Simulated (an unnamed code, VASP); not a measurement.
# CdH2 in VASP and in the unnamed code

INCAR

```
SYSTEM = CdH2
ALGO     = Normal         ! electronic algorithm
EDIFF    = 1E-6           ! SCF threshold, eV
EDIFFG   = -0.04          ! ionic threshold
ENCUT    = 600            ! plane-wave cutoff, eV
GGA      = PE             ! functional
IBRION   = 2              ! ionic algorithm
ISIF     = 3              ! what is computed and relaxed
ISMEAR   = 0              ! smearing method
LASPH    = .True.         ! aspherical terms in the spheres
LCHARG   = .False.        ! write CHGCAR
LREAL    = .False.        ! projectors in reciprocal space
LWAVE    = .False.        ! write WAVECAR
NELM     = 60             ! most SCF steps
NSW      = 90             ! ionic steps
PREC     = Accurate       ! precision mode
SIGMA    = 0.1            ! smearing width, eV
```

Contents of KPOINTS:

```
k-points
0
Gamma
  6 6 6
  0 0 0
```

Contents of POSCAR:

```
CdH2
1.0
    0.0000000000      2.9375581700      2.9375581700
    2.9375581700      0.0000000000      2.9375581700
    2.9375581700      2.9375581700      0.0000000000
Cd H
1 2
Direct
    0.0000000000      0.0000000000      0.0000000000
    0.2500000000      0.2500000000      0.2500000000
    0.7500000000      0.7500000000      0.7500000000
```

Input for the unnamed code:

```yaml
crystal:
  lattice:
    - [0.0, 2.93755817, 2.93755817]
    - [2.93755817, 0.0, 2.93755817]
    - [2.93755817, 2.93755817, 0.0]
  atoms:
    - { symbol: Cd, position: [0.0, 0.0, 0.0] }
    - { symbol: H, position: [0.25, 0.25, 0.25] }
    - { symbol: H, position: [0.75, 0.75, 0.75] }
basis:
  ecutwfc: 420
kpoints:
  mp_grid: { grid: [6, 6, 6] }
hamiltonian:
  xc: pbe
scf:
  occupations: { method: gaussian, width: 0.1 }
  lower_state_search: "off"
output:
  forces: true
  stress: true
  eigenvalues: true
relax:
  adjacent_minimum: "off"
  f_tol: 0.04
  max_steps: 70
  cell: { stress_tol: 0.4 }
```

Change from the starting cell: ordered vacancies on the cation sites of caesium chloride (Fm-3m, No. 225).

Alike in both runs: task relaxation of cell and atoms; functional PBE; k mesh 6 × 6 × 6; occupations gaussian, width 0.1 eV; no spin polarisation.

```csv
,VASP,unnamed code
version,VASP 6.6.1,unnamed code
potentials or method,"VASP PAW PBE potentials, release 64 (Cd, H), cutoff 600 eV","scalar-relativistic, plane waves, PAW"
valence electrons in the cell,14,22
```

The unnamed code gave:

| Property | Result |
| --- | --- |
| gap on the k mesh at the Fermi level, each at its own relaxed structure (eV) | none |
| relaxed volume (Å³/atom) | 11.06 |
| relaxed length of the cell vector where the two differ most in proportion (Å) | 3.607 |

Q: What did VASP give for the same quantities?

A: gap on the k mesh at the Fermi level, each at its own relaxed structure (eV): none; relaxed volume (Å³/atom): 11.10; relaxed length of the cell vector where the two differ most in proportion (Å): 3.612.

A gap of «none» marks a metal or a gap that the smearing closes. VASP's potentials hold 14 valence electrons a cell and the unnamed code's 22, so a difference there can come from the potentials and not from the codes.

Noted on VASP's run: the volume moved by over 15 %.

Wall times: PBE cell relaxation in the unnamed code, 5.9 s on one thread of Intel Xeon at 2.7 GHz. The times give a sense of scale, and aren't a controlled comparison. The hosts were shared with other jobs. The unnamed code was a development build.
